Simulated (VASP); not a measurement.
Wanted: the native input for a VASP 6.6.1 run.

```
Task                   : single point
Functional             : r2SCAN
Potentials or basis    : VASP PAW PBE potentials, release 64 (B, N)
Cutoff                 : 660 eV
k mesh                 : 8 × 8 × 5
Occupations            : gaussian, width 0.01 eV
Spin                   : no spin polarisation
Dipole correction      : no
Further INCAR settings : ALGO = Normal; EDIFF = 1e-06; NBANDS = 16
```

BN:

```
CELL_PARAMETERS angstrom
2.56937 0.00000 0.00000
-1.28469 2.22514 0.00000
0.00000 0.00000 4.25426
ATOMIC_POSITIONS crystal
B 0.66667 0.33333 0.00000
B 0.33333 0.66667 0.50000
N 0.66667 0.33333 0.37500
N 0.33333 0.66667 0.87500
```

The input as run:

POSCAR

```
BN
1.0
    2.5693722481      0.0000000000      0.0000000000
   -1.2846861240      2.2251416346      0.0000000000
    0.0000000000      0.0000000000      4.2542563366
B N
2 2
Direct
    0.6666666667      0.3333333333      0.0000000000
    0.3333333333      0.6666666667      0.5000000000
    0.6666666667      0.3333333333      0.3750000000
    0.3333333333      0.6666666667      0.8750000000
```

INCAR.step1

```
SYSTEM = BN
PREC = Accurate
ENCUT = 660
ISMEAR = 0
SIGMA = 0.01
LREAL = .False.
LASPH = .True.
NELM = 120
NBANDS = 16
GGA = PE
ALGO = Normal
EDIFF = 1E-5
LWAVE = .True.
LCHARG = .False.
GGA_COMPAT = .False.
```

INCAR.step2

```
SYSTEM = BN
PREC = Accurate
ENCUT = 660
EDIFF = 1E-6
ISMEAR = 0
SIGMA = 0.01
LREAL = .False.
LASPH = .True.
NELM = 120
ALGO = Normal
ISIF = 2
LWAVE = .False.
LCHARG = .False.
METAGGA = R2SCAN
LMIXTAU = .True.
NBANDS = 16
ISTART = 1
GGA_COMPAT = .False.
```

KPOINTS

```
regular mesh
0
Gamma
  8 8 5
  0 0 0
```

Potentials or basis: VASP PAW PBE potentials, release 64 (B, N).

Command:

```console
$ cat potpaw_PBE.64/B/POTCAR potpaw_PBE.64/N/POTCAR > POTCAR
$ cp INCAR.step1 INCAR
$ mpirun -np 1 vasp_std > vasp.out
$ cp INCAR.step2 INCAR
$ mpirun -np 1 vasp_std > vasp.out
```

Results of the run:

The pressure is -10.3 GPa, the largest force is 0.015 eV/Å and the band gap on the k mesh is 6.10 eV (least direct gap 8.82 eV).

Caveat: the cell stands under tension; the PAW data sets were made with another functional, which shifts forces and pressure a little.

It took 49 s on 1 thread of Intel Xeon 8481C, on a shared host, peak memory 0.16 GiB.
